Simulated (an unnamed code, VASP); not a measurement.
## One calculation of Zn, two programs

Contents of POSCAR:

```
Zn
1.0
    2.5418625944      0.0000000000      0.0000000000
   -1.2709312972      2.2013175797      0.0000000000
    0.0000000000      0.0000000000      9.4913766378
Zn
4
Direct
    0.0000000000      0.0000000000      1.0000000000
    0.0000000000      1.0000000000      0.5000000000
    0.3333333333      0.6666666667      0.2500000000
    0.6666666667      0.3333333333      0.7500000000
```

INCAR.step1

```
SYSTEM = Zn
PREC = Accurate
ENCUT = 520
ISMEAR = -1
SIGMA = 0.1
LREAL = .FALSE.
LASPH = .TRUE.
NELM = 100
NBANDS = 32
GGA = PE
ALGO = Normal
EDIFF = 1E-4
LWAVE = .TRUE.
LCHARG = .FALSE.
```

The input INCAR.step2:

```
SYSTEM = Zn
PREC = Accurate
ENCUT = 520
EDIFF = 1E-6
ISMEAR = -1
SIGMA = 0.1
LREAL = .FALSE.
LASPH = .TRUE.
NELM = 100
ALGO = Normal
ISIF = 2
LWAVE = .FALSE.
LCHARG = .FALSE.
METAGGA = R2SCAN
LMIXTAU = .TRUE.
NBANDS = 32
ISTART = 1
```

File KPOINTS:

```
Automatic mesh
0
G
  16 16 4
  0 0 0
```

Input for the unnamed code:

```yaml
crystal:
  lattice:
    - [2.5418625944, 0.0, 0.0]
    - [-1.2709312972, 2.2013175797, 0.0]
    - [0.0, 0.0, 9.4913766378]
  atoms:
    - { symbol: Zn, position: [0.0, 0.0, 1.0] }
    - { symbol: Zn, position: [0.0, 1.0, 0.5] }
    - { symbol: Zn, position: [0.3333333333, 0.6666666667, 0.25] }
    - { symbol: Zn, position: [0.6666666667, 0.3333333333, 0.75] }
hamiltonian:
  xc: r2scan
  pseudopotentials:
    kind: paw
    paw:
      Zn: "pseudopotentials/Zn.paw"
basis:
  ecutwfc: 500
  fft_grid_basis: typed
kpoints:
  mp_grid: { grid: [16, 16, 4], shift: [0, 0, 0] }
magnetization:
  spin_polarized: false
scf:
  occupations: { method: fermi_dirac, width: 0.1 }
  lower_state_search: "off"
output:
  stress: true
```

Alike in both runs: task single point; functional r2SCAN; k mesh 16 × 16 × 4; occupations fermi-dirac, width 0.1 eV; no spin polarisation.

|  | VASP | unnamed code |
| --- | --- | --- |
| version | VASP 6.6.1 | unnamed code |
| potentials or method | VASP PAW PBE potentials, release 64 (Zn) | plane waves (500 eV) with PAW, scalar-relativistic |
| plane-wave cutoff (eV) | 520 | 500 |
| valence electrons in the cell | 48 | 48 |

|  | VASP | unnamed code | unnamed code less VASP |
| --- | --- | --- | --- |
| pressure (GPa) | 9.8 | 9.3 | -0.58 |
| traceless stress, the component that is largest in VASP (GPa) | -3.47 | -3.06 | +0.415 |

VASP's potentials were made for PBE, not for r2SCAN.

Time and hardware:

- unnamed code: 27 s of wall time on 1 thread of an Intel Xeon Platinum 8259CL (Skylake/Cascade Lake), started by `dft run input.yaml --threads 1 --pin off --max-ram 3584MiB --backend cpu --events-out ev --progress --plain --runs-dir out`.

Each time is that of a single run on a host shared with other jobs, which can slow it. A time includes anything else that the run computed. The unnamed code was a development build. These times show the scale of the cost.
